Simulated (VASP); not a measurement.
# Ca (Fm-3m) in VASP: notebook

Ca is run at these levels: PBEsol; tasks: single point, relaxation of cell and atoms.

Everything below comes from runs of VASP 6.6.1. Logs are shortened: lines on timing, memory, paths and dates and some standing lists are left out, and cuts for length are marked.

## Step 1: The cell of the first run

Symmetry: Fm-3m, No. 225, cubic system. The conventional cell has a = 5.427 Å, b = 5.427 Å, c = 5.427 Å, α = 90.00°, β = 90.00°, γ = 90.00°. Within 5.0 Å of Ca (site symmetry m-3m) lie 12 Ca at 3.84 Å.

## Step 2: Single point, PBEsol

File INCAR:

```
SYSTEM = Ca
PREC = Accurate
ENCUT = 500
EDIFF = 1E-6
ISMEAR = 1
SIGMA = 0.05
LREAL = .FALSE.
LASPH = .TRUE.
NELM = 120
ALGO = Normal
ISIF = 2
LWAVE = .FALSE.
LCHARG = .FALSE.
GGA = PS
NBANDS = 11
GGA_COMPAT = .FALSE.
```

File KPOINTS:

```
regular mesh
0
G
  14 14 14
  0 0 0
```

File POSCAR:

```
Ca
1.0
    0.0000000000      2.7136298388      2.7136298388
    2.7136298388      0.0000000000      2.7136298388
    2.7136298388      2.7136298388      0.0000000000
Ca
1
Direct
    0.0000000000      0.0000000000      0.0000000000
```

Potentials or basis: VASP PAW PBE potentials, release 64 (Ca_sv).

On the command line:

```bash
$ cat potpaw_PBE.64/Ca_sv/POTCAR > POTCAR
$ mpirun -np 1 vasp_std > vasp.out
```

OUTCAR:

```text
SYSTEM = Ca
   PREC = Accurate
   ENCUT = 500
   EDIFF = 1E-6
   ISMEAR = 1
   LREAL = .FALSE.
   LASPH = .TRUE.
   NELM = 120
   ISIF = 2
   GGA = PS

 ion  position               nearest neighbor table
   1  0.000  0.000  0.000-

  LATTYP: Found a face centered cubic cell.
 ALAT       =     5.4272596776

  Lattice vectors:

 A1 = (   0.0000000000,   2.7136298388,   2.7136298388)
 A2 = (   2.7136298388,   0.0000000000,   2.7136298388)
 A3 = (   2.7136298388,   2.7136298388,   0.0000000000)

Analysis of symmetry for initial positions (statically):
=====================================================================
 Subroutine PRICEL returns:
 Original cell was already a primitive cell.

 Routine SETGRP: Setting up the symmetry group for a
 face centered cubic supercell.

 Subroutine GETGRP returns: Found 48 space group operations
 (whereof 48 operations were pure point group operations)
 out of a pool of 48 trial point group operations.

The static configuration has the point symmetry O_h .

Analysis of symmetry for dynamics (positions and initial velocities):
=====================================================================
 Subroutine PRICEL returns:
 Original cell was already a primitive cell.

 Routine SETGRP: Setting up the symmetry group for a
 face centered cubic supercell.

 Subroutine GETGRP returns: Found 48 space group operations
 (whereof 48 operations were pure point group operations)
 out of a pool of 48 trial point group operations.

The dynamic configuration has the point symmetry O_h .

 Subroutine INISYM returns: Found 48 space group operations
 (whereof 48 operations are pure point group operations),
 and found     1 'primitive' translations

----------------------------------------------------------------------------------------

                                     Primitive cell

  volume of cell :      39.9652

  direct lattice vectors                    reciprocal lattice vectors
     0.000000000  2.713629839  2.713629839    -0.184255049  0.184255049  0.184255049
     2.713629839  0.000000000  2.713629839     0.184255049 -0.184255049  0.184255049
     2.713629839  2.713629839  0.000000000     0.184255049  0.184255049 -0.184255049

  length of vectors
     3.837652121  3.837652121  3.837652121     0.319139107  0.319139107  0.319139107

  position of ions in fractional coordinates (direct lattice)
     0.000000000  0.000000000  0.000000000

  ion indices of the primitive-cell ions
   primitive index   ion index
                 1           1

----------------------------------------------------------------------------------------

 KPOINTS: regular mesh

Automatic generation of k-mesh.
 Grid dimensions read from file:
 generate k-points for:   14   14   14

 Generating k-lattice:

  Cartesian coordinates                     Fractional coordinates (reciprocal lattice)
    -0.013161075  0.013161075  0.013161075     0.071428571  0.000000000  0.000000000
     0.013161075 -0.013161075  0.013161075     0.000000000  0.071428571  0.000000000
     0.013161075  0.013161075 -0.013161075     0.000000000  0.000000000  0.071428571

  Length of vectors
     0.022795651  0.022795651  0.022795651

  Shift w.r.t. Gamma in fractional coordinates (k-lattice)
     0.000000000  0.000000000  0.000000000

 Subroutine IBZKPT returns following result:
 ===========================================

 Found    104 irreducible k-points:

 Following reciprocal coordinates:
            Coordinates               Weight
  0.000000  0.000000  0.000000      1.000000
  0.071429  0.000000  0.000000      8.000000
  0.142857  0.000000  0.000000      8.000000
  0.214286  0.000000  0.000000      8.000000
  0.285714  0.000000  0.000000      8.000000
  0.357143  0.000000  0.000000      8.000000
[... 16 lines left out ...]
  0.214286  0.142857  0.000000     24.000000
  0.285714  0.142857  0.000000     24.000000
 [... further k-points ...]
   k-points           NKPTS =    104   k-points in BZ     NKDIM =    104   number of bands    NBANDS=     11
   number of dos      NEDOS =    301   number of ions     NIONS =      1
   total plane-waves  NPLWV =  21952
   dimension x,y,z NGX =    28 NGY =   28 NGZ =   28
   dimension x,y,z NGXF=    56 NGYF=   56 NGZF=   56
   ions per type =               1
   NGX,Y,Z   is equivalent  to a cutoff of  12.13, 12.13, 12.13 a.u.
   NGXF,Y,Z  is equivalent  to a cutoff of  24.26, 24.26, 24.26 a.u.
 SYSTEM =  Ca
   PREC   = accura    normal or accurate (medium, high low for compatibility)
   ISTART =      0    job   : 0-new  1-cont  2-samecut
   ICHARG =      2    charge: 1-file 2-atom 10-const
   ISPIN  =      1    spin polarized calculation?
   LNONCOLLINEAR =      F non collinear calculations
   LSORBIT =      F    spin-orbit coupling
   LASPH  =      T    aspherical Exc in radial PAW
   ENCUT  =  500.0 eV  36.75 Ry    6.06 a.u.   7.00  7.00  7.00*2*pi/ulx,y,z
   NELM   =    120;   NELMIN=  2; NELMDL= -5     # of ELM steps
   EDIFF  = 0.1E-05   stopping-criterion for ELM
   LREAL  =      F    real-space projection
   EDIFFG = 0.1E-04   stopping-criterion for IOM
   NSW    =      0    number of steps for IOM
   IBRION =     -1    ionic relax: 0-MD 1-quasi-New 2-CG
   NFREE  =      0    steps in history (QN), initial steepest desc. (CG)
   ISIF   =      2    stress and relaxation
   ISYM   =      2    0-nonsym 1-usesym 2-fastsym
   POTIM  = 0.5000    time-step for ionic-motion
   TEBEG  =    0.0;   TEEND  =   0.0 temperature during run
   PSTRESS=    0.0 pullay stress
   NELECT =      10.0000    total number of electrons
   NUPDOWN=      -1.0000    fix difference up-down
   EMIN   =  10.00;   EMAX   =-10.00  energy-range for DOS
   EFERMI =   0.00;   METHOD = LEGACY
   ISMEAR =     1;   SIGMA  =   0.05  broadening in eV -4-tet -1-fermi 0-gaus
   EFERMI_NEDOS =   21; number of points for ismear=-14 and -15
   IALGO  =     38    algorithm
   IMIX   =      4    mixing-type and parameters
     AMIX     =   0.40;   BMIX     =  1.00
     AMIX_MAG =   1.60;   BMIX_MAG =  1.00
  volume/ion in A,a.u.               =      39.97       269.70
  Fermi-wavevector in a.u.,A,eV,Ry     =   1.031607  1.949454 14.479493  1.064213
  Thomas-Fermi vector in A             =   2.165763
   LORBIT       =      0    0 simple, 1 ext, 2 COOP (PROOUT), +10 PAW based schemes
   GGA     = PS    functional components
   LHFCALC =     F    Hartree Fock is set to
   AEXX    =    0.0000 exact exchange contribution
   IVDW    =     0    specifies the selected vdW correction
   LEPSILON=     F    determine dielectric tensor
   LRPA    =     F    only Hartree local field effects (RPA)
 non-spin polarized calculation
 Methfessel and Paxton  Order N= 1 SIGMA  =   0.05
  energy-cutoff  :      500.00
  volume of cell :       39.97
 maximum number of plane-waves:      1028
   NGX = 13   NGY = 13   NGZ = 13

 number of electron      10.0000000 magnetization

 number of electron       9.9999999 magnetization

 Free energy of the ion-electron system (eV)
  ---------------------------------------------------
  ext. energy  EPLUGINS =         0.00000000
  ---------------------------------------------------
  free energy    TOTEN  =        -2.13272400 eV

  energy without entropy =       -2.13265233  energy(sigma->0) =       -2.13270011

 E-fermi :   2.0875     XC(G=0):  -7.9849

 val. band max:        2.0850560465   @ k =  -0.4286   0.1429   0.0000
 cond. band min:       2.1033050633   @ k =  -0.4286   0.2143   0.0714
 fundamental gap:      0.0182490168
 Fermi energy:         2.0875441612

 k-point     1 :       0.0000    0.0000    0.0000
  band No.  band energies     occupation
      1     -39.6096      2.00000
      2     -20.5934      2.00000
      3     -20.5934      2.00000
      4     -20.5934      2.00000
      5      -2.0237      2.00000
      6       4.5041      0.00000
      7       4.5041      0.00000
      8       4.5041      0.00000
      9       5.6545      0.00000
     10       5.6545      0.00000
     11      11.4727      0.00000

 k-point     2 :       0.0714    0.0000    0.0000
  band No.  band energies     occupation
      1     -39.6087      2.00000
      2     -20.6021      2.00000
      3     -20.5946      2.00000
      4     -20.5946      2.00000
      5      -1.9320      2.00000
      6       4.4033      0.00000
      7       4.5402      0.00000
      8       4.5402      0.00000
      9       5.6222      0.00000
     10       5.6222      0.00000
     11      11.5966      0.00000

 k-point     3 :       0.1429    0.0000    0.0000
  band No.  band energies     occupation
      1     -39.6062      2.00000
      2     -20.6264      2.00000
      3     -20.5978      2.00000
      4     -20.5978      2.00000
      5      -1.6618      2.00000
      6       4.1324      0.00000
      7       4.6223      0.00000
      8       4.6223      0.00000
      9       5.5639      0.00000
     10       5.5639      0.00000
     11      11.5401      0.00000

 k-point     4 :       0.2143    0.0000    0.0000
  band No.  band energies     occupation
      1     -39.6026      2.00000
      2     -20.6612      2.00000
      3     -20.6026      2.00000
      4     -20.6026      2.00000
      5      -1.2286      2.00000
      6       3.7555      0.00000
      7       4.6663      0.00000
      8       4.6663      0.00000
      9       5.5888      0.00000
     10       5.5888      0.00000
     11      10.4257      0.00000
[... 239 lines left out ...]
 k-point    22 :       0.1429    0.1429    0.0000
  band No.  band energies     occupation
      1     -39.6051      2.00000
      2     -20.6254      2.00000
      3     -20.6052      2.00000
      4     -20.6052      2.00000
      5      -1.5429      2.00000
      6       4.0421      0.00000
      7       4.7052      0.00000
      8       4.7052      0.00000
      9       5.1727      0.00000
     10       5.7816      0.00000
     11      12.0771      0.00000

 k-point    23 :       0.2143    0.1429    0.0000
  band No.  band energies     occupation
      1     -39.6024      2.00000
      2     -20.6480      2.00000
      3     -20.6111      2.00000
      4     -20.6097      2.00000
      5      -1.2253      2.00000
      6       3.7994      0.00000
      7       4.7135      0.00000
      8       4.8043      0.00000
      9       5.0705      0.00000
     10       5.8467      0.00000
     11      11.4184      0.00000

 k-point    24 :       0.2857    0.1429    0.0000
  band No.  band energies     occupation
      1     -39.5989      2.00000
      2     -20.6792      2.00000
      3     -20.6170      2.00000
      4     -20.6152      2.00000
      5      -0.7562      2.00000
      6       3.4906      0.00000
      7       4.4722      0.00000
      8       4.8416      0.00000
      9       5.3051      0.00000
     10       5.9768      0.00000
     11      10.2068      0.00000

 [... further k-points ...]

------------------------ aborting loop because EDIFF is reached ----------------------------------------

  FORCE on cell =-STRESS in cart. coord.  units (eV):
  Direction    XX          YY          ZZ          XY          YZ          ZX
  --------------------------------------------------------------------------------------
  -------------------------------------------------------------------------------------
  Total        0.0653243      0.0653243      0.0653243      0.0000000     -0.0000000      0.0000000
  in kB        2.6188058      2.6188058      2.6188058      0.0000000     -0.0000000      0.0000000
  external PRESSURE =       2.6188058 kB  Pullay stress =       0.0000000 kB

 VOLUME and BASIS-vectors are now :
 -----------------------------------------------------------------------------
  energy-cutoff  :      500.00
  volume of cell :       39.97
      direct lattice vectors                 reciprocal lattice vectors
     0.000000000  2.713629839  2.713629839    -0.184255049  0.184255049  0.184255049
     2.713629839  0.000000000  2.713629839     0.184255049 -0.184255049  0.184255049
     2.713629839  2.713629839  0.000000000     0.184255049  0.184255049 -0.184255049

 POSITION                                       TOTAL-FORCE (eV/Angst)
 -----------------------------------------------------------------------------------
      0.00000      0.00000      0.00000         0.000000      0.000000      0.000000
 -----------------------------------------------------------------------------------
    total drift:                               -0.000000     -0.000000     -0.000000

  FREE ENERGIE OF THE ION-ELECTRON SYSTEM (eV)
  ---------------------------------------------------
  free  energy   TOTEN  =        -2.1327240008 eV

  energy  without entropy=       -2.1326523330  energy(sigma->0) =       -2.13270011
```

Wall time 32 s (1 thread of Intel Xeon 8481C, shared host); peak memory 0.18 GiB.

What came out:

| Item | Value |
| --- | --- |
| Free energy | -2.1327 eV |
| Pressure | 0.3 GPa |
| Band gap on the k mesh | zero (bands 5 and 6 overlap by 0.23 eV) |

Levels at points of the mesh, in eV from the Fermi level:
| k point | band 1 | band 2 | band 3 | band 4 | band 5 | band 6 | band 7 | band 8 | band 9 | band 10 |
| --- | --- | --- | --- | --- | --- | --- | --- | --- | --- | --- |
| (0.00, 0.00, 0.00) | -41.70 | -22.68 | -22.68 | -22.68 | -4.11 | 2.42 | 2.42 | 2.42 | 3.57 | 3.57 |
| (0.50, 0.00, 0.00) | -41.68 | -22.85 | -22.70 | -22.70 | -1.01 | -0.09 | 2.29 | 2.29 | 4.31 | 4.31 |
| (0.50, 0.50, 0.00) | -41.67 | -22.84 | -22.74 | -22.74 | -0.50 | 0.55 | 1.09 | 4.30 | 4.50 | 4.50 |

Caveat: the PAW data sets were made with another functional, which shifts forces and pressure a little.

## Step 3: Relaxation of cell and atoms, PBEsol

This run uses another cell than the first one, of 43.63 Å³/atom.

File INCAR:

```
SYSTEM = Ca
PREC = Accurate ; ENCUT = 500
EDIFF = 1E-7 ; ISMEAR = 1
SIGMA = 0.05 ; LREAL = .FALSE.
LASPH = .TRUE. ; NELM = 120
ALGO = Normal ; ISIF = 3
LWAVE = .FALSE. ; LCHARG = .FALSE.
GGA = PS ; IBRION = 2
NSW = 80 ; EDIFFG = -0.01
GGA_COMPAT = .FALSE. ; NELMIN = 4
```

File KPOINTS:

```
Automatic mesh
0
G
  13 13 13
  0 0 0
```

File POSCAR:

```
Ca
1.0
    0.0000000000      2.7942000000      2.7942000000
    2.7942000000      0.0000000000      2.7942000000
    2.7942000000      2.7942000000      0.0000000000
Ca
1
Direct
    0.0000000000      0.0000000000      0.0000000000
```

Potentials or basis: VASP PAW PBE potentials, release 64 (Ca_sv).

On the command line:

```bash
$ cat potpaw_PBE.64/Ca_sv/POTCAR > POTCAR
$ mpirun -np 1 vasp_std > vasp.out
```

It took 3.5 min on 1 thread of Intel Xeon 8481C, shared host; peak memory 0.19 GiB.

Results (log left out):

* Free energy: -2.1334 eV
* Relaxed volume: 40.65 Å³/atom
* Relaxed cell: a = 3.859 Å, b = 3.859 Å, c = 3.859 Å, α = 60.00°, β = 60.00°, γ = 60.00°
* Space group after relaxing (to 0.1 Å): Fm-3m (No. 225)
* Energy gained by relaxing: 11.6 meV/atom
* Ionic steps: 3
* Pressure after relaxing: 0.0 GPa
* Band gap on the k mesh: zero (bands 5 and 6 overlap by 0.20 eV)

The path:
```tsv
step	energy change (eV)	largest force (eV/Å)	pressure (GPa)	volume (Å³)
1	0.0000	0.0000	-1.16	43.63
2	-0.0101	0.0000	-0.45	41.66
3	-0.0116	0.0000	-0.02	40.65
```

Final structure:
```
Ca
1.0
     0.00000    2.72897    2.72897
     2.72897    0.00000    2.72897
     2.72897    2.72897    0.00000
Ca
1
Direct
  0.00000 0.00000 0.00000
```

Levels at points of the mesh, in eV from the Fermi level:
```
           k point  band 2  band 3  band 4  band 5  band 6  band 7  band 8  band 9
(0.00, 0.00, 0.00)  -22.75  -22.75  -22.75   -4.10    2.37    2.37    2.37    3.50
```

Caveat: the PAW data sets were made with another functional, which shifts forces and pressure a little.

The gap in the log of VASP goes by the Fermi energy; the results here count the filled bands.